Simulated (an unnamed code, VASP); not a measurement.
# HfO2 in VASP and in the unnamed code

```
CELL_PARAMETERS angstrom
0.00000 2.46557 2.46557
2.46557 0.00000 2.46557
2.46557 2.46557 0.00000
ATOMIC_POSITIONS crystal
Hf 0.00000 0.00000 0.00000
O 0.26500 0.25000 0.24000
O 0.75000 0.77000 0.74500
```

Alike in both runs: task single point; functional PBE0; k mesh 2 × 2 × 2; no spin polarisation.

|  | VASP | unnamed code |
| --- | --- | --- |
| version | VASP 6.6.1 | unnamed-code-dev |
| potentials or method | VASP PAW PBE potentials, release 64 (Hf_pv, O), cutoff 520 eV | all-electron datasets in plane waves (scalar-relativistic |
| occupations | gaussian, width 0.01 eV | fixed |

|  | VASP | unnamed code | unnamed code less VASP |
| --- | --- | --- | --- |
| gap on the k mesh at the Fermi level (eV) | 6.37 | 6.26 | -0.111 |
| rms of the force components (eV/Å) | 0.403 | 0.413 | +0.0099 |

Atom by atom the forces differ by 0.015 eV/Å (rms over components). The unnamed code ran all-electron here, and VASP with PAW potentials.

The k mesh is coarse, so the values compare programs but aren't converged. Neither program's run includes spin-orbit coupling.
